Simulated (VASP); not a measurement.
GdTl, 2 atoms in the cell. Symmetry: Pm-3m, No. 221, cubic system. The conventional cell has a = 3.814 Å, b = 3.814 Å, c = 3.814 Å, α = 90.00°, β = 90.00°, γ = 90.00°. Within 4.3 Å of Gd (site symmetry m-3m) lie 8 Tl at 3.30 Å and 6 Gd at 3.81 Å. Tl (site symmetry m-3m) has 8 Gd at 3.30 Å and 6 Tl at 3.81 Å within 4.3 Å. 

* Program: VASP 6.6.1
* Task: single point
* Functional: PBEsol
* Potentials or basis: VASP PAW PBE potentials, release 64 (Gd, Tl_d)
* Cutoff: 600 eV
* k mesh: 5 × 5 × 5
* Occupations: fermi-dirac, width 0.1 eV
* Spin: collinear spin, ferromagnetic start
* Starting moments: [7.0, 0.0] μB
* Dipole correction: no
* Further INCAR settings: ALGO = Normal; EDIFF = 1e-06; NBANDS = 26

Potentials or basis: VASP PAW PBE potentials, release 64 (Gd, Tl_d).

Launch:

```console
$ cat potpaw_PBE.64/Gd/POTCAR potpaw_PBE.64/Tl_d/POTCAR > POTCAR
$ mpirun -np 1 vasp_std > vasp.out
```

Hardware: 1 thread of Intel(R) Xeon(R) Processor (Emerald Rapids), with other jobs on the host.

**Question.** How long does it take, and how much memory?

**Answer.** Run time: 75 s on 1 thread of Intel(R) Xeon(R) Processor (Emerald Rapids), on a shared host, peak memory 0.22 GiB. Counts: scf iterations 25, k points 10.
